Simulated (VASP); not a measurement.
# SiC in VASP: notebook

The runs below take SiC through single point, with r2SCAN.

All numbers are computed with VASP 6.6.1; they aren't measurements. Logs are shortened: lines on timing, memory, paths and dates and some standing lists are left out, and cuts for length are marked.

## Step 1: The cell of the first run

The cell holds a slab with vacuum, 2 atoms: a = 3.202 Å, b = 3.202 Å, c = 28.000 Å, α = 90.00°, β = 90.00°, γ = 120.00°.

## Step 2: Single point, r2SCAN

Input file POSCAR:

```
SiC
1.0
    3.2020000000      0.0000000000      0.0000000000
   -1.6010000000      2.7730133429      0.0000000000
    0.0000000000      0.0000000000     28.0000000000
C Si
1 1
Direct
    0.3333333333      0.6666666667      0.5051071429
    0.6666666667      0.3333333333      0.4948928571
```

Input file INCAR.step1:

```
SYSTEM = SiC
PREC = Accurate
ENCUT = 580
ISMEAR = 0
SIGMA = 0.02
LREAL = .FALSE.
LASPH = .TRUE.
NELM = 120
LDIPOL = .TRUE.
IDIPOL = 3
DIPOL = 0.5 0.5 0.500
NBANDS = 11
GGA = PE
ALGO = Normal
EDIFF = 1E-5
LWAVE = .TRUE.
LCHARG = .FALSE.
GGA_COMPAT = .FALSE.
NELMDL = -8
```

Input file INCAR.step2:

```
SYSTEM = SiC
PREC = Accurate
ENCUT = 580
EDIFF = 1E-6
ISMEAR = 0
SIGMA = 0.02
LREAL = .FALSE.
LASPH = .TRUE.
NELM = 120
ALGO = Normal
ISIF = 2
LWAVE = .FALSE.
LCHARG = .FALSE.
LDIPOL = .TRUE.
IDIPOL = 3
DIPOL = 0.5 0.5 0.500
METAGGA = R2SCAN
LMIXTAU = .TRUE.
NBANDS = 11
ISTART = 1
GGA_COMPAT = .FALSE.
```

Input file KPOINTS:

```
regular mesh
0
G
  9 9 1
  0 0 0
```

Potentials or basis: VASP PAW PBE potentials, release 64 (C, Si).

On the command line:

```sh
cat potpaw_PBE.64/C/POTCAR potpaw_PBE.64/Si/POTCAR > POTCAR
cp INCAR.step1 INCAR
mpirun -np 1 vasp_std > vasp.out
cp INCAR.step2 INCAR
mpirun -np 1 vasp_std > vasp.out
```

OUTCAR:

```text
SYSTEM = SiC
   PREC = Accurate
   ENCUT = 580
   EDIFF = 1E-6
   ISMEAR = 0
   LREAL = .FALSE.
   LASPH = .TRUE.
   NELM = 120
   ISIF = 2
   METAGGA = R2SCAN
   ISTART = 1

 ion  position               nearest neighbor table
   1  0.333  0.667  0.505-   2 1.87   2 1.87   2 1.87
   2  0.667  0.333  0.495-   1 1.87   1 1.87   1 1.87

  LATTYP: Found a hexagonal cell.
 ALAT       =     3.2020000000
 C/A-ratio  =     8.7445346658

  Lattice vectors:

 A1 = (   3.2020000000,   0.0000000000,   0.0000000000)
 A2 = (  -1.6010000000,   2.7730133429,   0.0000000000)
 A3 = (   0.0000000000,   0.0000000000,  28.0000000000)

Analysis of symmetry for initial positions (statically):
=====================================================================
 Subroutine PRICEL returns:
 Original cell was already a primitive cell.

 Routine SETGRP: Setting up the symmetry group for a
 hexagonal supercell.

 Subroutine GETGRP returns: Found  6 space group operations
 (whereof  6 operations were pure point group operations)
 out of a pool of 24 trial point group operations.

The static configuration has the point symmetry C_3v.

Analysis of symmetry for dynamics (positions and initial velocities):
=====================================================================
 Subroutine PRICEL returns:
 Original cell was already a primitive cell.

 Routine SETGRP: Setting up the symmetry group for a
 hexagonal supercell.

 Subroutine GETGRP returns: Found  6 space group operations
 (whereof  6 operations were pure point group operations)
 out of a pool of 24 trial point group operations.

The dynamic configuration has the point symmetry C_3v.

 Subroutine INISYM returns: Found  6 space group operations
 (whereof  6 operations are pure point group operations),
 and found     1 'primitive' translations

----------------------------------------------------------------------------------------

                                     Primitive cell

  volume of cell :     248.6173

  direct lattice vectors                    reciprocal lattice vectors
     3.202000000  0.000000000  0.000000000     0.312304809  0.180309266  0.000000000
    -1.601000000  2.773013343  0.000000000     0.000000000  0.360618532  0.000000000
     0.000000000  0.000000000 28.000000000     0.000000000  0.000000000  0.035714286

  length of vectors
     3.202000000  3.202000000 28.000000000     0.360618532  0.360618532  0.035714286

  position of ions in fractional coordinates (direct lattice)
     0.333333333  0.666666667  0.505107143
     0.666666667  0.333333333  0.494892857

  ion indices of the primitive-cell ions
   primitive index   ion index
                 1           1
                 2           2

----------------------------------------------------------------------------------------

 KPOINTS: regular mesh

Automatic generation of k-mesh.
 Grid dimensions read from file:
 generate k-points for:    9    9    1

 Generating k-lattice:

  Cartesian coordinates                     Fractional coordinates (reciprocal lattice)
     0.034700534  0.020034363  0.000000000     0.111111111  0.000000000  0.000000000
     0.000000000  0.040068726  0.000000000     0.000000000  0.111111111  0.000000000
     0.000000000  0.000000000  0.035714286     0.000000000  0.000000000  1.000000000

  Length of vectors
     0.040068726  0.040068726  0.035714286

  Shift w.r.t. Gamma in fractional coordinates (k-lattice)
     0.000000000  0.000000000  0.000000000

 Subroutine IBZKPT returns following result:
 ===========================================

 Found     12 irreducible k-points:

 Following reciprocal coordinates:
            Coordinates               Weight
  0.000000  0.000000  0.000000      1.000000
  0.111111  0.000000  0.000000      6.000000
  0.222222  0.000000  0.000000      6.000000
  0.333333  0.000000  0.000000      6.000000
  0.444444  0.000000  0.000000      6.000000
  0.111111  0.111111  0.000000      6.000000
  0.222222  0.111111  0.000000     12.000000
  0.333333  0.111111  0.000000     12.000000
  0.444444  0.111111  0.000000      6.000000
  0.222222  0.222222  0.000000      6.000000
  0.333333  0.222222  0.000000     12.000000
  0.333333  0.333333  0.000000      2.000000
   k-points           NKPTS =     12   k-points in BZ     NKDIM =     12   number of bands    NBANDS=     11
   number of dos      NEDOS =    301   number of ions     NIONS =      2
   total plane-waves  NPLWV = 175616
   dimension x,y,z NGX =    28 NGY =   28 NGZ =  224
   dimension x,y,z NGXF=    56 NGYF=   56 NGZF=  448
   ions per type =               1   1
   NGX,Y,Z   is equivalent  to a cutoff of  14.54, 14.54, 13.30 a.u.
   NGXF,Y,Z  is equivalent  to a cutoff of  29.07, 29.07, 26.60 a.u.
 SYSTEM =  SiC
   PREC   = accura    normal or accurate (medium, high low for compatibility)
   ISTART =      1    job   : 0-new  1-cont  2-samecut
   ICHARG =      0    charge: 1-file 2-atom 10-const
   ISPIN  =      1    spin polarized calculation?
   LNONCOLLINEAR =      F non collinear calculations
   LSORBIT =      F    spin-orbit coupling
   LASPH  =      T    aspherical Exc in radial PAW
   ENCUT  =  580.0 eV  42.63 Ry    6.53 a.u.   6.29  6.29 54.98*2*pi/ulx,y,z
   NELM   =    120;   NELMIN=  2; NELMDL=  0     # of ELM steps
   EDIFF  = 0.1E-05   stopping-criterion for ELM
   LREAL  =      F    real-space projection
[... 7 lines left out ...]
   TEBEG  =    0.0;   TEEND  =   0.0 temperature during run
   PSTRESS=    0.0 pullay stress
   NELECT =       8.0000    total number of electrons
   NUPDOWN=      -1.0000    fix difference up-down
   EMIN   =  10.00;   EMAX   =-10.00  energy-range for DOS
   EFERMI =   0.00;   METHOD = LEGACY
   ISMEAR =     0;   SIGMA  =   0.02  broadening in eV -4-tet -1-fermi 0-gaus
   EFERMI_NEDOS =   21; number of points for ismear=-14 and -15
   IALGO  =     38    algorithm
   IMIX   =      4    mixing-type and parameters
     AMIX     =   0.40;   BMIX     =  1.00
     AMIX_MAG =   1.60;   BMIX_MAG =  1.00
  volume/ion in A,a.u.               =     124.31       838.88
  Fermi-wavevector in a.u.,A,eV,Ry     =   0.520708  0.983996  3.689043  0.271137
  Thomas-Fermi vector in A             =   1.538690
   LORBIT       =      0    0 simple, 1 ext, 2 COOP (PROOUT), +10 PAW based schemes
   METAGGA = R2SCAN    functional components
   LHFCALC =     F    Hartree Fock is set to
   AEXX    =    0.0000 exact exchange contribution
   IVDW    =     0    specifies the selected vdW correction
   LEPSILON=     F    determine dielectric tensor
   LRPA    =     F    only Hartree local field effects (RPA)
 non-spin polarized calculation
 Gauss-broadening in eV      SIGMA  =   0.02
  energy-cutoff  :      580.00
  volume of cell :      248.62
 maximum number of plane-waves:      7921
 NGX is ok and might be reduce to    28
   NGX = 13   NGY = 13   NGZ =109

 number of electron       8.0000000 magnetization

 dipolmoment           0.000000      0.000000      0.057308 electrons x Angstroem

 Free energy of the ion-electron system (eV)
  ---------------------------------------------------
  ext. energy  EPLUGINS =         0.00000000
  ---------------------------------------------------
  free energy    TOTEN  =       -17.75777572 eV

  energy without entropy =      -17.75777572  energy(sigma->0) =      -17.75777572

 E-fermi :  -4.0354     XC(G=0):  -1.5226

 val. band max:       -4.1595272510   @ k =   0.3333   0.3333   0.0000
 cond. band min:      -2.1068005103   @ k =   0.3333   0.3333   0.0000
 fundamental gap:      2.0527267407
 Fermi energy:        -4.0353997852

 k-point     1 :       0.0000    0.0000    0.0000
  band No.  band energies     occupation
      1     -18.0965      2.00000
      2      -7.9134      2.00000
      3      -5.4376      2.00000
      4      -5.4376      2.00000
      5      -1.4391      0.00000
      6       0.6467      0.00000
      7       1.0345      0.00000
      8       1.6976      0.00000
      9       1.7594      0.00000
     10       2.2651      0.00000
     11       2.7103      0.00000

 k-point     2 :       0.1111    0.0000    0.0000
  band No.  band energies     occupation
      1     -17.9013      2.00000
      2      -7.7156      2.00000
      3      -6.3515      2.00000
      4      -5.6726      2.00000
      5      -1.1167      0.00000
      6       0.9039      0.00000
      7       1.2962      0.00000
      8       1.9415      0.00000
      9       1.9825      0.00000
     10       2.4525      0.00000
     11       2.8071      0.00000

 k-point     3 :       0.2222    0.0000    0.0000
  band No.  band energies     occupation
      1     -17.3314      2.00000
      2      -8.2867      2.00000
      3      -7.0583      2.00000
      4      -6.1838      2.00000
      5      -0.6671      0.00000
      6       1.3158      0.00000
      7       1.7223      0.00000
      8       2.1483      0.00000
      9       2.4833      0.00000
     10       2.8086      0.00000
     11       3.0993      0.00000
[... 99 lines left out ...]
 k-point    11 :       0.3333    0.2222    0.0000
  band No.  band energies     occupation
      1     -15.1704      2.00000
      2     -11.4734      2.00000
      3      -8.8707      2.00000
      4      -4.6235      2.00000
      5      -1.7949      0.00000
      6       2.2104      0.00000
      7       3.4167      0.00000
      8       4.6970      0.00000
      9       5.2579      0.00000
     10       5.5748      0.00000
     11       6.1388      0.00000

 k-point    12 :       0.3333    0.3333    0.0000
  band No.  band energies     occupation
      1     -14.8383      2.00000
      2     -11.5402      2.00000
      3      -9.5684      2.00000
      4      -4.1595      2.00000
      5      -2.1068      0.00000
      6       2.3439      0.00000
      7       3.7428      0.00000
      8       5.6017      0.00000
      9       5.7465      0.00000
     10       7.0066      0.00000
     11       7.0313      0.00000

------------------------ aborting loop because EDIFF is reached ----------------------------------------

 vacuum level on the upper side and lower side of the slab       (xc-potential included)         0.568        -0.576

  FORCE on cell =-STRESS in cart. coord.  units (eV):
  Direction    XX          YY          ZZ          XY          YZ          ZX
  --------------------------------------------------------------------------------------
  -------------------------------------------------------------------------------------
  Total       -4.4681977     -4.4681977     -0.5375759      0.0000000      0.0000000      0.0000000
  in kB      -28.7946392    -28.7946392     -3.4643286      0.0000000      0.0000000      0.0000000
  external PRESSURE =     -20.3512023 kB  Pullay stress =       0.0000000 kB

 VOLUME and BASIS-vectors are now :
 -----------------------------------------------------------------------------
  energy-cutoff  :      580.00
  volume of cell :      248.62
      direct lattice vectors                 reciprocal lattice vectors
     3.202000000  0.000000000  0.000000000     0.312304809  0.180309266  0.000000000
    -1.601000000  2.773013343  0.000000000     0.000000000  0.360618532  0.000000000
     0.000000000  0.000000000 28.000000000     0.000000000  0.000000000  0.035714286

 POSITION                                       TOTAL-FORCE (eV/Angst)
 -----------------------------------------------------------------------------------
     -0.00000      1.84868     14.14300        -0.000000     -0.000000     -1.824742
      1.60100      0.92434     13.85700         0.000000      0.000000      1.824742
 -----------------------------------------------------------------------------------
    total drift:                               -0.000001      0.000000     -0.000014

  FREE ENERGIE OF THE ION-ELECTRON SYSTEM (eV)
  ---------------------------------------------------
  free  energy   TOTEN  =       -17.7577757208 eV

  energy  without entropy=      -17.7577757208  energy(sigma->0) =      -17.75777572

 vacuum level on the upper side and lower side of the slab         1.720         0.554
```

Wall time 2.8 min (1 thread of Intel Xeon 6975P-C (Granite Rapids), shared host); peak memory 0.46 GiB.

What came out:

| Quantity | Value |
| --- | --- |
| Free energy | -17.7578 eV |
| Largest force | 1.825 eV/Å |
| Band gap on the k mesh | 2.05 eV |

Forces on the atoms (eV/Å):
```
C    0.000  0.000 -1.825
Si   0.000  0.000  1.825
```

Levels at points of the mesh, in eV from the valence-band top:
```csv
k point,band 1,band 2,band 3,band 4,band 5,band 6,band 7,band 8,band 9
"(0.00, 0.00, 0.00)",-13.94,-3.75,-1.28,-1.28,2.72,4.81,5.19,5.86,5.92
```

Caveat: the PAW data sets were made with another functional, which shifts forces and pressure a little.

## Step 3: Single point, r2SCAN

Input file POSCAR:

```
SiC
1.0
    3.2020000000      0.0000000000      0.0000000000
   -1.6010000000      2.7730133429      0.0000000000
    0.0000000000      0.0000000000     28.0000000000
C Si
1 1
Direct
    0.3333333333      0.6666666667      0.5101964286
    0.6666666667      0.3333333333      0.4898035714
```

Input file INCAR.step1:

```
SYSTEM = SiC
ALGO = Normal
DIPOL = 0.5 0.5 0.500
EDIFF = 1E-5
ENCUT = 580
GGA = PE
GGA_COMPAT = .False.
IDIPOL = 3
ISMEAR = 0
LASPH = .True.
LCHARG = .False.
LDIPOL = .True.
LREAL = .False.
LWAVE = .True.
NBANDS = 11
NELM = 120
NELMDL = -8
PREC = Accurate
SIGMA = 0.02
```

Input file INCAR.step2:

```
SYSTEM = SiC
ALGO = Normal
DIPOL = 0.5 0.5 0.500
EDIFF = 1E-6
ENCUT = 580
GGA_COMPAT = .False.
IDIPOL = 3
ISIF = 2
ISMEAR = 0
ISTART = 1
LASPH = .True.
LCHARG = .False.
LDIPOL = .True.
LMIXTAU = .True.
LREAL = .False.
LWAVE = .False.
METAGGA = R2SCAN
NBANDS = 11
NELM = 120
PREC = Accurate
SIGMA = 0.02
```

Input file KPOINTS:

```
k-points
0
Gamma
  9 9 1
  0 0 0
```

Potentials or basis: VASP PAW PBE potentials, release 64 (C, Si).

On the command line:

```sh
cat potpaw_PBE.64/C/POTCAR potpaw_PBE.64/Si/POTCAR > POTCAR
cp INCAR.step1 INCAR
mpirun -np 1 vasp_std > vasp.out
cp INCAR.step2 INCAR
mpirun -np 1 vasp_std > vasp.out
```

OUTCAR:

```text
SYSTEM = SiC
   EDIFF = 1E-6
   ENCUT = 580
   ISIF = 2
   ISMEAR = 0
   ISTART = 1
   LASPH = .True.
   LREAL = .False.
   METAGGA = R2SCAN
   NELM = 120
   PREC = Accurate

 ion  position               nearest neighbor table
   1  0.333  0.667  0.510-   2 1.93   2 1.93   2 1.93
   2  0.667  0.333  0.490-   1 1.93   1 1.93   1 1.93

  LATTYP: Found a hexagonal cell.
 ALAT       =     3.2020000000
 C/A-ratio  =     8.7445346658

  Lattice vectors:

 A1 = (   3.2020000000,   0.0000000000,   0.0000000000)
 A2 = (  -1.6010000000,   2.7730133429,   0.0000000000)
 A3 = (   0.0000000000,   0.0000000000,  28.0000000000)

Analysis of symmetry for initial positions (statically):
=====================================================================
 Subroutine PRICEL returns:
 Original cell was already a primitive cell.

 Routine SETGRP: Setting up the symmetry group for a
 hexagonal supercell.

 Subroutine GETGRP returns: Found  6 space group operations
 (whereof  6 operations were pure point group operations)
 out of a pool of 24 trial point group operations.

[... 167 lines left out ...]
      7       0.7542      0.00000
      8       1.5238      0.00000
      9       2.1004      0.00000
     10       2.3310      0.00000
     11       2.7165      0.00000
[... 141 lines left out ...]
 k-point    12 :       0.3333    0.3333    0.0000
  band No.  band energies     occupation
      1     -14.5423      2.00000
      2     -11.1469      2.00000
      3      -9.0773      2.00000
      4      -4.3038      2.00000
      5      -2.9234      0.00000
      6       1.1502      0.00000
      7       4.3260      0.00000
      8       5.0932      0.00000
      9       6.5629      0.00000
     10       6.6220      0.00000
     11       6.6385      0.00000

------------------------ aborting loop because EDIFF is reached ----------------------------------------

 vacuum level on the upper side and lower side of the slab       (xc-potential included)         0.901        -0.901

  FORCE on cell =-STRESS in cart. coord.  units (eV):
  Direction    XX          YY          ZZ          XY          YZ          ZX
  --------------------------------------------------------------------------------------
  -------------------------------------------------------------------------------------
  Total       -4.2391609     -4.2391609     -2.1447485     -0.0000000      0.0000000     -0.0000000
  in kB      -27.3186459    -27.3186459    -13.8215144     -0.0000000      0.0000000     -0.0000000
  external PRESSURE =     -22.8196021 kB  Pullay stress =       0.0000000 kB

 VOLUME and BASIS-vectors are now :
 -----------------------------------------------------------------------------
  energy-cutoff  :      580.00
  volume of cell :      248.62
      direct lattice vectors                 reciprocal lattice vectors
     3.202000000  0.000000000  0.000000000     0.312304809  0.180309266  0.000000000
    -1.601000000  2.773013343  0.000000000     0.000000000  0.360618532  0.000000000
     0.000000000  0.000000000 28.000000000     0.000000000  0.000000000  0.035714286

 POSITION                                       TOTAL-FORCE (eV/Angst)
 -----------------------------------------------------------------------------------
     -0.00000      1.84868     14.28550         0.000000      0.000000     -3.734390
      1.60100      0.92434     13.71450        -0.000000      0.000000      3.734390
 -----------------------------------------------------------------------------------
    total drift:                                0.000001     -0.000000      0.000267

  FREE ENERGIE OF THE ION-ELECTRON SYSTEM (eV)
  ---------------------------------------------------
  free  energy   TOTEN  =       -16.9735525821 eV

  energy  without entropy=      -16.9735525821  energy(sigma->0) =      -16.97355258

 vacuum level on the upper side and lower side of the slab         2.064         0.229
```

Run time: 2.5 min. Hardware: 1 thread of Intel Xeon 6975P-C (Granite Rapids), shared host; peak memory 0.46 GiB.

Results:

| Property | Result |
| --- | --- |
| Free energy | -16.9736 eV |
| Largest force | 3.734 eV/Å |
| Band gap on the k mesh | 1.38 eV |

Forces in eV/Å, atoms in the order of the input:
```
C    0.000  0.000 -3.734
Si   0.000  0.000  3.734
```

Caveat: the PAW data sets were made with another functional, which shifts forces and pressure a little.
